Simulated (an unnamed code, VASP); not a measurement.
# One calculation of Cd3Te2Se, two programs

```xyz
6
Lattice="4.3062 0.0000 0.0000 -2.1531 3.7293 0.0000 0.0000 0.0000 10.5479" Properties=species:S:1:pos:R:3 pbc="T T T"
Cd    0.0000    0.0000    0.0000
Cd    0.0000    2.4862    7.0320
Cd    2.1531    1.2431    3.5160
Te    0.0000    2.4862    9.6689
Te    0.0000    0.0000    2.6370
Se    2.1531    1.2431    6.1530
```

Alike in both runs: task relaxation of cell and atoms; functional PBE; k mesh 6 × 6 × 2; occupations gaussian, width 0.1 eV; no spin polarisation.

```csv
,VASP,unnamed code
version,VASP 6.6.1,unnamed code
potentials or method,"VASP PAW PBE potentials, release 64 (Cd, Te, Se), cutoff 600 eV","scalar-relativistic, plane waves, PAW"
valence electrons in the cell,54,108
```

|  | VASP | unnamed code | unnamed code less VASP |
| --- | --- | --- | --- |
| gap on the k mesh at the Fermi level, each at its own relaxed structure (eV) | 0.25 | 0.25 | +0.008 |
| relaxed volume (Å³/atom) | 34.09 | 33.99 | -0.097 |
| relaxed length of the cell vector where the two differ most in proportion (Å) | 4.589 | 4.583 | -0.0058 |

VASP's potentials hold 54 valence electrons a cell and the unnamed code's 108, so a difference there can come from the potentials and not from the codes.

Neither program's run includes spin-orbit coupling. Noted on VASP's run: the volume moved by over 15 %.

Run times:

- unnamed code: 88 s of wall time on 1 thread of an Arm Neoverse V1, started by `dft run input.yaml --threads 1 --pin off --max-ram 2560MiB --backend cpu --events-out ev --progress --plain --runs-dir out`.

Each time is that of a single run on a host shared with other jobs, which can slow it. The unnamed code's time covers its whole relaxation, of 5 steps. The unnamed code was a development build. These times show the scale of the cost.
